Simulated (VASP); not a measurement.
A run of VASP 6.6.1 is set up as follows.

File INCAR:

```
PREC = Accurate
ENCUT = 600
EDIFF = 1E-8
ISMEAR = 0
SIGMA = 0.01
LREAL = False
LASPH = True
NELM = 100
ALGO = Normal
ISIF = 3
LWAVE = False
LCHARG = True
GGA = CA
NBANDS = 11
IBRION = 6
NFREE = 2
POTIM = 0.015
NSW = 1
```

Contents of KPOINTS:

```
regular mesh
0
Gamma
  12 12 12
```

The input POSCAR:

```
BN
1.0
    0.0000000000      1.7830345723      1.7830345723
    1.7830345723      0.0000000000      1.7830345723
    1.7830345723      1.7830345723      0.0000000000
B N
1 1
Direct
    0.0000000000      0.0000000000      0.0000000000
    0.7500000000      0.7500000000      0.7500000000
```

Potentials or basis: VASP PAW LDA potentials, release 64 (B, N).

Launch:

```console
$ cat potpaw_LDA.64/B/POTCAR potpaw_LDA.64/N/POTCAR > POTCAR
$ mpirun -np 1 vasp_std > vasp.out
```

Predict the elastic constants C11, C12, C44.

848, 210, 490 GPa.

What does it give for the Voigt bulk modulus?

422 GPa.

What does it give for the highest phonon frequency at Γ, LO-TO splitting left out?

1086 cm⁻¹.

Elastic tensor in Voigt notation (GPa, in the Cartesian axes of the cell as first typed):
```
848 210 210   0   0   0
210 848 210   0   0   0
210 210 848   0   0   0
  0   0   0 490   0   0
  0   0   0   0 490   0
  0   0   0   0   0 490
```

Pressure term: the cell is under a pressure of 5.8 GPa, the mean of the first three numbers on OUTCAR's first "in kB" line. With IBRION = 6, VASP's tables follow a convention in which the nine constants of the upper-left block (C11, C12, …, C33) lack the cell's pressure, while stability, moduli and sound speeds follow from the slopes of stress against strain, which include it. So 5.8 GPa was added to those nine, and the others, such as C44, are unchanged. That makes C11 848 GPa in place of 842, and the Voigt bulk modulus 422 GPa in place of 417.

Caveat: the cell is under stress, which shifts elastic constants.

Cost: the LDA elastic-constant run behind this (2 atoms in its input) took 2.4 min on one MPI rank of Intel Xeon 6975P-C (Granite Rapids). The host was shared with other jobs, which can slow a run.
